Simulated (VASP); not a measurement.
# Bi in VASP: notebook

The runs below take Bi through relaxation of cell and atoms, with PBE, PBEsol.

Program: VASP 6.6.1. These are calculated values, not measurements. Logs are shortened: lines on timing, memory, paths and dates and some standing lists are left out, and cuts for length are marked.

**1. The cell of the first run**

The cell holds a slab with vacuum, 4 atoms: a = 6.063 Å, b = 4.377 Å, c = 19.000 Å, α = 90.00°, β = 90.00°, γ = 90.00°.

**2. Relaxation of cell and atoms, PBE**

Input file INCAR:

```
SYSTEM = Bi
PREC     = Accurate       ! precision mode
ENCUT    = 500            ! plane-wave cutoff, eV
EDIFF    = 1E-7           ! SCF threshold, eV
ISMEAR   = -1             ! smearing method
SIGMA    = 0.02           ! smearing width, eV
LREAL    = .FALSE.        ! projectors in reciprocal space
LASPH    = .TRUE.         ! aspherical terms in the spheres
NELM     = 120            ! most SCF steps
ALGO     = Normal         ! electronic algorithm
ISIF     = 3              ! what is computed and relaxed
LWAVE    = .FALSE.        ! write WAVECAR
LCHARG   = .FALSE.        ! write CHGCAR
LDIPOL   = .TRUE.       
IDIPOL   = 3            
DIPOL    = 0.5 0.5 0.500
GGA      = PE             ! functional
IBRION   = 2              ! ionic algorithm
NSW      = 80             ! ionic steps
EDIFFG   = -0.005         ! ionic threshold
GGA_COMPAT= .FALSE.      
NELMIN   = 4            
NELMDL   = -8           
LATTICE_CONSTRAINTS= .TRUE. .TRUE. .FALSE.
```

Input file KPOINTS:

```
regular mesh
0
G
  4 6 1
  0 0 0
```

Input file POSCAR:

```
Bi
1.0
    6.0625388000      0.0000000000      0.0000000000
    0.0000000000      4.3768572800      0.0000000000
    0.0000000000      0.0000000000     19.0000000000
Bi
4
Direct
    0.0900000000      0.0000000000      0.5731551537
    0.4100000000      0.5000000000      0.5731551537
    0.5900000000      0.5000000000      0.4268448463
    0.9100000000      0.0000000000      0.4268448463
```

Potentials or basis: VASP PAW PBE potentials, release 64 (Bi_d).

Run with:

```bash
$ cat potpaw_PBE.64/Bi_d/POTCAR > POTCAR
$ mpirun -np 1 vasp_std > vasp.out
```

OUTCAR:

```text
SYSTEM = Bi
   PREC = Accurate
   ENCUT = 500
   EDIFF = 1E-7
   ISMEAR = -1
   LREAL = .FALSE.
   LASPH = .TRUE.
   NELM = 120
   ISIF = 3
   GGA = PE
   IBRION = 2
   NSW = 80
   EDIFFG = -0.005
   NELMIN = 4
   NELMDL = -8

 ion  position               nearest neighbor table
   1  0.090  0.000  0.573-   2 2.92   2 2.92   4 2.99
   2  0.410  0.500  0.573-   1 2.92   1 2.92   3 2.99
   3  0.590  0.500  0.427-   4 2.92   4 2.92   2 2.99
   4  0.910  0.000  0.427-   3 2.92   3 2.92   1 2.99

  LATTYP: Found a simple orthorhombic cell.
 ALAT       =     4.3768572800
 B/A-ratio  =     1.3851351351
 C/A-ratio  =     4.3410142905

  Lattice vectors:

 A1 = (   0.0000000000,  -4.3768572800,   0.0000000000)
 A2 = (   6.0625388000,   0.0000000000,   0.0000000000)
 A3 = (   0.0000000000,   0.0000000000,  19.0000000000)

Analysis of symmetry for initial positions (statically):
=====================================================================
 Subroutine PRICEL returns:
 Original cell was already a primitive cell.

 Routine SETGRP: Setting up the symmetry group for a
 simple orthorhombic supercell.

 Subroutine GETGRP returns: Found  8 space group operations
 (whereof  4 operations were pure point group operations)
 out of a pool of  8 trial point group operations.

The static configuration has the point symmetry C_2h.
 The point group associated with its full space group is D_2h.

Analysis of symmetry for dynamics (positions and initial velocities):
=====================================================================
 Subroutine PRICEL returns:
 Original cell was already a primitive cell.

 Routine SETGRP: Setting up the symmetry group for a
 simple orthorhombic supercell.

 Subroutine GETGRP returns: Found  8 space group operations
 (whereof  4 operations were pure point group operations)
 out of a pool of  8 trial point group operations.

The dynamic configuration has the point symmetry C_2h.
 The point group associated with its full space group is D_2h.

 Subroutine INISYM returns: Found  8 space group operations
 (whereof  4 operations are pure point group operations),
 and found     1 'primitive' translations

----------------------------------------------------------------------------------------

                                     Primitive cell

  volume of cell :     504.1625

  direct lattice vectors                    reciprocal lattice vectors
     6.062538800  0.000000000  0.000000000     0.164947398  0.000000000  0.000000000
     0.000000000  4.376857280  0.000000000     0.000000000  0.228474436  0.000000000
     0.000000000  0.000000000 19.000000000     0.000000000  0.000000000  0.052631579

  length of vectors
     6.062538800  4.376857280 19.000000000     0.164947398  0.228474436  0.052631579

  position of ions in fractional coordinates (direct lattice)
     0.090000000  0.000000000  0.573155154
     0.410000000  0.500000000  0.573155154
     0.590000000  0.500000000  0.426844846
     0.910000000  0.000000000  0.426844846

  ion indices of the primitive-cell ions
   primitive index   ion index
                 1           1
                 2           2
                 3           3
                 4           4

----------------------------------------------------------------------------------------

 KPOINTS: regular mesh

Automatic generation of k-mesh.
 Grid dimensions read from file:
 generate k-points for:    4    6    1

 Generating k-lattice:

  Cartesian coordinates                     Fractional coordinates (reciprocal lattice)
     0.041236849  0.000000000  0.000000000     0.250000000  0.000000000  0.000000000
     0.000000000  0.038079073  0.000000000     0.000000000  0.166666667  0.000000000
     0.000000000  0.000000000  0.052631579     0.000000000  0.000000000  1.000000000

  Length of vectors
     0.041236849  0.038079073  0.052631579

  Shift w.r.t. Gamma in fractional coordinates (k-lattice)
     0.000000000  0.000000000  0.000000000

 Subroutine IBZKPT returns following result:
 ===========================================

 Found     12 irreducible k-points:

 Following reciprocal coordinates:
            Coordinates               Weight
  0.000000  0.000000  0.000000      1.000000
  0.250000  0.000000  0.000000      2.000000
  0.500000  0.000000  0.000000      1.000000
  0.000000  0.166667  0.000000      2.000000
  0.250000  0.166667  0.000000      4.000000
  0.500000  0.166667  0.000000      2.000000
  0.000000  0.333333  0.000000      2.000000
  0.250000  0.333333  0.000000      4.000000
  0.500000  0.333333  0.000000      2.000000
  0.000000  0.500000  0.000000      1.000000
  0.250000  0.500000  0.000000      2.000000
  0.500000  0.500000  0.000000      1.000000
   k-points           NKPTS =     12   k-points in BZ     NKDIM =     12   number of bands    NBANDS=     36
   number of dos      NEDOS =    301   number of ions     NIONS =      4
   total plane-waves  NPLWV = 215040
   dimension x,y,z NGX =    48 NGY =   32 NGZ =  140
   dimension x,y,z NGXF=    96 NGYF=   64 NGZF=  280
   ions per type =               4
   NGX,Y,Z   is equivalent  to a cutoff of  13.16, 12.15, 12.25 a.u.
   NGXF,Y,Z  is equivalent  to a cutoff of  26.32, 24.31, 24.50 a.u.
 SYSTEM =  Bi
   PREC   = accura    normal or accurate (medium, high low for compatibility)
   ISTART =      0    job   : 0-new  1-cont  2-samecut
   ICHARG =      2    charge: 1-file 2-atom 10-const
   ISPIN  =      1    spin polarized calculation?
   LNONCOLLINEAR =      F non collinear calculations
   LSORBIT =      F    spin-orbit coupling
   LASPH  =      T    aspherical Exc in radial PAW
   ENCUT  =  500.0 eV  36.75 Ry    6.06 a.u.  11.05  7.98 34.64*2*pi/ulx,y,z
   NELM   =    120;   NELMIN=  4; NELMDL= -8     # of ELM steps
   EDIFF  = 0.1E-06   stopping-criterion for ELM
   LREAL  =      F    real-space projection
   EDIFFG = -.5E-02   stopping-criterion for IOM
   NSW    =     80    number of steps for IOM
   IBRION =      2    ionic relax: 0-MD 1-quasi-New 2-CG
   NFREE  =      1    steps in history (QN), initial steepest desc. (CG)
   ISIF   =      3    stress and relaxation
   ISYM   =      2    0-nonsym 1-usesym 2-fastsym
   POTIM  = 0.5000    time-step for ionic-motion
   TEBEG  =    0.0;   TEEND  =   0.0 temperature during run
   PSTRESS=    0.0 pullay stress
   NELECT =      60.0000    total number of electrons
   NUPDOWN=      -1.0000    fix difference up-down
   EMIN   =  10.00;   EMAX   =-10.00  energy-range for DOS
   EFERMI =   0.00;   METHOD = LEGACY
   ISMEAR =    -1;   SIGMA  =   0.02  broadening in eV -4-tet -1-fermi 0-gaus
   EFERMI_NEDOS =   21; number of points for ismear=-14 and -15
   IALGO  =     38    algorithm
   IMIX   =      4    mixing-type and parameters
     AMIX     =   0.40;   BMIX     =  1.00
     AMIX_MAG =   1.60;   BMIX_MAG =  1.00
  volume/ion in A,a.u.               =     126.04       850.56
  Fermi-wavevector in a.u.,A,eV,Ry     =   0.805258  1.521717  8.822569  0.648441
  Thomas-Fermi vector in A             =   1.913469
   LORBIT       =      0    0 simple, 1 ext, 2 COOP (PROOUT), +10 PAW based schemes
   GGA     = PE    functional components
   LHFCALC =     F    Hartree Fock is set to
   AEXX    =    0.0000 exact exchange contribution
   IVDW    =     0    specifies the selected vdW correction
   LEPSILON=     F    determine dielectric tensor
   LRPA    =     F    only Hartree local field effects (RPA)
 conjugate gradient relaxation of ions
 non-spin polarized calculation
  energy-cutoff  :      500.00
  volume of cell :      504.16
 maximum number of plane-waves:     12852
 NGX is ok and might be reduce to    48
   NGX = 23   NGY = 15   NGZ = 69

--------------------------------------- Ionic step        1  -------------------------------------------

 number of electron      59.9999981 magnetization

 Free energy of the ion-electron system (eV)
  ---------------------------------------------------
  ext. energy  EPLUGINS =         0.00000000
  ---------------------------------------------------
  free energy    TOTEN  =       -14.63213952 eV

  energy without entropy =      -14.63213952  energy(sigma->0) =      -14.63213952

------------------------ aborting loop because EDIFF is reached ----------------------------------------

  FORCE on cell =-STRESS in cart. coord.  units (eV):
  Direction    XX          YY          ZZ          XY          YZ          ZX
  --------------------------------------------------------------------------------------
  -------------------------------------------------------------------------------------
  Total        3.4563192      3.4942054      2.0926152      0.0000000      0.0000000      0.0000000
  in kB       10.9838327     11.1042312      6.6501193      0.0000000      0.0000000      0.0000000
  external PRESSURE =       9.5793944 kB  Pullay stress =       0.0000000 kB
[... 95 lines left out ...]
  FREE ENERGIE OF THE ION-ELECTRON SYSTEM (eV)
  ---------------------------------------------------
  free  energy   TOTEN  =       -14.8004902279 eV

  energy  without entropy=      -14.8004902279  energy(sigma->0) =      -14.80049023

 dipolmoment           0.000000      0.000000      0.000000 electrons x Angstroem

[... ionic steps 4 to 25 ...]

--------------------------------------- Ionic step       26  -------------------------------------------

 number of electron      59.9999996 magnetization

------------------------ aborting loop because EDIFF is reached ----------------------------------------
[... 71 lines left out ...]
--------------------------------------- Ionic step       28  -------------------------------------------

 number of electron      59.9999997 magnetization

 dipolmoment           0.000000      0.000000     -0.000000 electrons x Angstroem

 Free energy of the ion-electron system (eV)
  ---------------------------------------------------
  ext. energy  EPLUGINS =         0.00000000
  ---------------------------------------------------
  free energy    TOTEN  =       -15.15379201 eV

  energy without entropy =      -15.15379176  energy(sigma->0) =      -15.15379188

 E-fermi :  -0.4016     XC(G=0):  -3.7347

 val. band max:       -0.6427364439   @ k =   0.0000   0.0000   0.0000
 cond. band min:      -0.1605407030   @ k =   0.0000   0.0000   0.0000
 fundamental gap:      0.4821957408
 Fermi energy:        -0.4016421215

 k-point     1 :       0.0000    0.0000    0.0000
  band No.  band energies     occupation
      1     -23.3238      2.00000
      2     -23.3170      2.00000
      3     -23.3056      2.00000
      4     -23.2011      2.00000
      5     -23.1976      2.00000
      6     -23.1885      2.00000
[... 457 lines left out ...]
     35       4.0173      0.00000
     36       4.0173      0.00000

------------------------ aborting loop because EDIFF is reached ----------------------------------------

 vacuum level on the upper side and lower side of the slab       (xc-potential included)        -0.072        -0.072

  FORCE on cell =-STRESS in cart. coord.  units (eV):
  Direction    XX          YY          ZZ          XY          YZ          ZX
  --------------------------------------------------------------------------------------
  -------------------------------------------------------------------------------------
  Total        0.0023024     -0.0047675     -0.0774124      0.0000000      0.0000000     -0.0000000
  in kB        0.0085244     -0.0176506     -0.2866050      0.0000000      0.0000000     -0.0000000
  external PRESSURE =      -0.0985771 kB  Pullay stress =       0.0000000 kB
[... 19 lines left out ...]
  FREE ENERGIE OF THE ION-ELECTRON SYSTEM (eV)
  ---------------------------------------------------
  free  energy   TOTEN  =       -15.1537920096 eV

  energy  without entropy=      -15.1537917565  energy(sigma->0) =      -15.15379188

 reached required accuracy - stopping structural energy minimisation

 vacuum level on the upper side and lower side of the slab         3.216         3.216
```

Run time: 44 min. Hardware: 1 thread of Intel Xeon 6975P-C (Granite Rapids), shared host; peak memory 0.62 GiB.

Results:

```
Free energy                           : -15.1538 eV
Relaxed cell                          : a = 4.918 Å, b = 4.631 Å, c = 19.000 Å, α = 90.00°, β = 90.00°, γ = 90.00°
Space group after relaxing (to 0.1 Å) : Pmna (No. 53)
Energy gained by relaxing             : 130.4 meV/atom
Ionic steps                           : 28
Largest force after relaxing          : 0.004 eV/Å
```

Forces on the atoms (eV/Å):
```
Bi  -0.002  0.000 -0.004
Bi   0.002  0.000 -0.004
Bi  -0.002  0.000  0.004
Bi   0.002  0.000  0.004
```

Step by step:
```csv
step,energy change (eV),largest force (eV/Å),pressure (GPa),volume (Å³)
1,0.0000,1.1827,0.96,504.16
2,-0.1204,0.3124,-0.41,547.31
3,-0.1684,0.3277,0.00,531.21
4,-0.1977,0.2653,-0.04,525.19
5,-0.2526,0.1974,-0.14,507.31
6,-0.1867,0.5177,-0.22,472.48
7,-0.2584,0.2617,-0.16,499.30
8,-0.2900,0.2454,-0.15,490.95
9,-0.3737,0.2430,-0.09,465.79
10,-0.3987,0.3303,0.44,414.96
11,-0.4233,0.3496,0.17,436.90
12,-0.4536,0.2830,0.04,436.55
13,-0.4922,0.2793,-0.24,435.23
14,-0.4944,0.2974,-0.29,434.80
15,-0.5064,0.2283,-0.20,432.72
16,-0.5184,0.0792,0.00,428.32
17,-0.5186,0.0539,0.03,427.56
18,-0.5198,0.0513,-0.01,429.54
19,-0.5199,0.0534,-0.03,430.22
20,-0.5203,0.0411,-0.01,430.27
21,-0.5207,0.0281,0.02,430.35
22,-0.5207,0.0291,0.03,430.38
23,-0.5211,0.0206,0.01,431.17
24,-0.5214,0.0075,-0.02,432.40
25,-0.5214,0.0029,-0.02,432.83
26,-0.5216,0.0161,0.01,432.22
27,-0.5216,0.0112,0.00,432.37
28,-0.5217,0.0044,-0.01,432.75
```

Final structure:
```
CELL_PARAMETERS angstrom
4.91839 0.00000 0.00000
0.00000 4.63085 0.00000
0.00000 0.00000 19.00000
ATOMIC_POSITIONS crystal
Bi 0.03688 0.00000 0.57839
Bi 0.46312 0.50000 0.57839
Bi 0.53688 0.50000 0.42161
Bi 0.96312 0.00000 0.42161
```

Caveat: the relaxation moved the vacuum too, so the length across it says nothing of the material; a cell axis changed by over 15 % at a fixed basis, so the end point is rough; spin-orbit coupling is left out, which moves the levels of the heavy elements.

**3. Relaxation of cell and atoms, PBEsol**

This run uses another cell than the first one.

Input file INCAR:

```
ALGO = Normal
DIPOL = 0.5 0.5 0.324
EDIFF = 1E-7
EDIFFG = -0.005
ENCUT = 500
GGA = PS
GGA_COMPAT = F
IBRION = 2
IDIPOL = 3
ISIF = 3
ISMEAR = -1
LASPH = T
LATTICE_CONSTRAINTS = .TRUE. .TRUE. .FALSE.
LCHARG = F
LDIPOL = T
LREAL = F
LWAVE = F
NELM = 120
NELMDL = -8
NELMIN = 4
NSW = 80
PREC = Accurate
SIGMA = 0.02
```

Input file KPOINTS:

```
k-points
0
Gamma
  6 6 1
```

Input file POSCAR:

```
Bi
1.0
    4.9255684545      0.0000000000      0.0000000000
    0.0000000000      4.6308880886      0.0000000000
    0.0000000000      0.0000000000     29.3597916812
Bi
4
Direct
    0.0373389846      0.0000000000      0.3742673609
    0.4626610154      0.5000000000      0.3742673609
    0.5373389846      0.5000000000      0.2728761954
    0.9626610154      0.0000000000      0.2728761954
```

Potentials or basis: VASP PAW PBE potentials, release 64 (Bi_d).

Run with:

```bash
$ cat potpaw_PBE.64/Bi_d/POTCAR > POTCAR
$ mpirun -np 1 vasp_std > vasp.out
```

Run time: 19 min. Hardware: 1 thread of Intel Xeon 6975P-C (Granite Rapids), shared host; peak memory 0.79 GiB.

It converged, with:

| Property | Result |
| --- | --- |
| Free energy | -16.5285 eV |
| Relaxed cell | a = 4.865 Å, b = 4.533 Å, c = 29.360 Å, α = 90.00°, β = 90.00°, γ = 90.00° |
| Space group after relaxing (to 0.1 Å) | Pmna (No. 53) |
| Energy gained by relaxing | 10.1 meV/atom |
| Ionic steps | 7 |
| Largest force after relaxing | 0.004 eV/Å |

Forces in eV/Å, atoms in the order of the input:
```
Bi  -0.002  0.000  0.004
Bi   0.002  0.000  0.004
Bi  -0.002  0.000 -0.004
Bi   0.002  0.000 -0.004
```

The path:
| step | energy change (eV) | largest force (eV/Å) | pressure (GPa) | volume (Å³) |
| --- | --- | --- | --- | --- |
| 1 | 0.0000 | 0.2305 | -0.40 | 669.69 |
| 2 | -0.0299 | 0.1577 | 0.15 | 637.63 |
| 3 | -0.0386 | 0.0912 | -0.04 | 647.56 |
| 4 | -0.0399 | 0.0463 | -0.02 | 647.55 |
| 5 | -0.0404 | 0.0065 | 0.00 | 647.54 |
| 6 | -0.0404 | 0.0075 | 0.00 | 647.53 |
| 7 | -0.0404 | 0.0044 | 0.00 | 647.41 |

Final structure:
```yaml
crystal:
  lattice:
    - [4.86465, 0.00000, 0.00000]
    - [0.00000, 4.53289, 0.00000]
    - [0.00000, 0.00000, 29.35979]
  atoms:
    - { symbol: Bi, position: [0.03771, 0.00000, 0.37383] }
    - { symbol: Bi, position: [0.46229, 0.50000, 0.37383] }
    - { symbol: Bi, position: [0.53771, 0.50000, 0.27331] }
    - { symbol: Bi, position: [0.96229, 0.00000, 0.27331] }
```

Levels at points of the mesh, in eV from the Fermi level:
| k point | band 28 | band 29 | band 30 | band 31 | band 32 | band 33 |
| --- | --- | --- | --- | --- | --- | --- |
| (0.00, 0.00, 0.00) | -1.67 | -1.40 | -0.17 | 0.17 | 2.29 | 2.55 |
| (0.50, 0.00, 0.00) | -1.17 | -0.90 | -0.90 | 0.68 | 0.68 | 1.29 |
| (0.00, 0.50, 0.00) | -1.55 | -1.32 | -1.32 | 0.57 | 0.57 | 0.82 |
| (0.50, 0.50, 0.00) | -3.30 | -1.78 | -1.78 | 2.14 | 2.14 | 3.95 |

Caveat: the relaxation moved the vacuum too, so the length across it says nothing of the material; the PAW data sets were made with another functional, which shifts forces and pressure a little; spin-orbit coupling is left out, which moves the levels of the heavy elements.
